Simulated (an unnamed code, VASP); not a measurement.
# BaTe: VASP beside the unnamed code

Contents of INCAR:

```
  PREC = Accurate
  ENCUT = 520
  EDIFF = 1E-8
  ISMEAR = -1
  SIGMA = 0.05
  LREAL = F
  LASPH = T
  NELM = 80
  ALGO = Normal
  ISIF = 2
  LWAVE = F
  LCHARG = F
  GGA = PS
  LEFG = T
  NBANDS = 15
```

Contents of KPOINTS:

```
regular mesh
0
Gamma
  10 10 10
```

File POSCAR:

```
BaTe
1.0
    0.0000000000      3.4100000000      3.4100000000
    3.4100000000      0.0000000000      3.4100000000
    3.4100000000      3.4100000000      0.0000000000
Ba Te
1 1
Direct
    0.0000000000      0.0000000000      0.0000000000
    0.5000000000      0.5000000000      0.5000000000
```

Input for the unnamed code:

```yaml
crystal:
  lattice:
    - [0.0, 3.41, 3.41]
    - [3.41, 0.0, 3.41]
    - [3.41, 3.41, 0.0]
  atoms:
    - { symbol: Ba, position: [0.0, 0.0, 0.0] }
    - { symbol: Te, position: [0.5, 0.5, 0.5] }
kpoints:
  mp_grid: { grid: [10, 10, 10] }
  band_path:
    path:
      - [0.0, 0.0, 0.0]
      - [0.5, 0.0, 0.5]
      - [0.625, 0.25, 0.625]
      - [0.375, 0.375, 0.75]
      - [0.0, 0.0, 0.0]
      - [0.5, 0.5, 0.5]
      - [0.5, 0.25, 0.75]
      - [0.5, 0.0, 0.5]
    npoints: 8
scf:
  occupations: { method: fermi_dirac, width: 0.05 }
hamiltonian:
  xc: pbesol
  pseudopotentials: { kind: all_electron, datasets: crystal }
output:
  forces: true
  stress: true
  eigenvalues: true
  efg: { contact_densities: true }
```

Alike in both runs: task electric field gradients; functional PBEsol; k mesh 10 × 10 × 10; occupations fermi-dirac, width 0.05 eV; no spin polarisation.

|  | VASP | unnamed code |
| --- | --- | --- |
| version | VASP 6.6.1 | unnamed code |
| potentials or method | VASP PAW PBE potentials, release 64 (Ba_sv, Te), cutoff 520 eV | all-electron PAW with datasets made for the crystal, scalar-relativistic |

The unnamed code gave:

```
pressure (GPa) : 1.9
```

Problem. Estimate VASP's values.

Solution. Pressure (GPa): 2.4.

VASP's potentials were made for PBE, not for PBEsol. The unnamed code ran all-electron here, and VASP with PAW potentials.

Neither program's run includes spin-orbit coupling.

Cost of the runs:

|  | VASP | unnamed code |
| --- | --- | --- |
| wall time | not given | 21 s |
| run on | 1 core | 1 thread |
| processor | Intel Xeon Platinum 8559C (Emerald Rapids) | Intel Xeon Platinum 8488C (Sapphire Rapids) |
| launch command | `mpirun -np 1 vasp_std > vasp.out` | `dft run input.yaml --threads 1 --pin off --max-ram 3072MiB --backend cpu --events-out ev --progress --plain --runs-dir out` |

Each time is that of a single run on a shared host, so it is rough. A run may also have computed things that aren't shown. The unnamed code was a development build. These times show the scale of the cost.
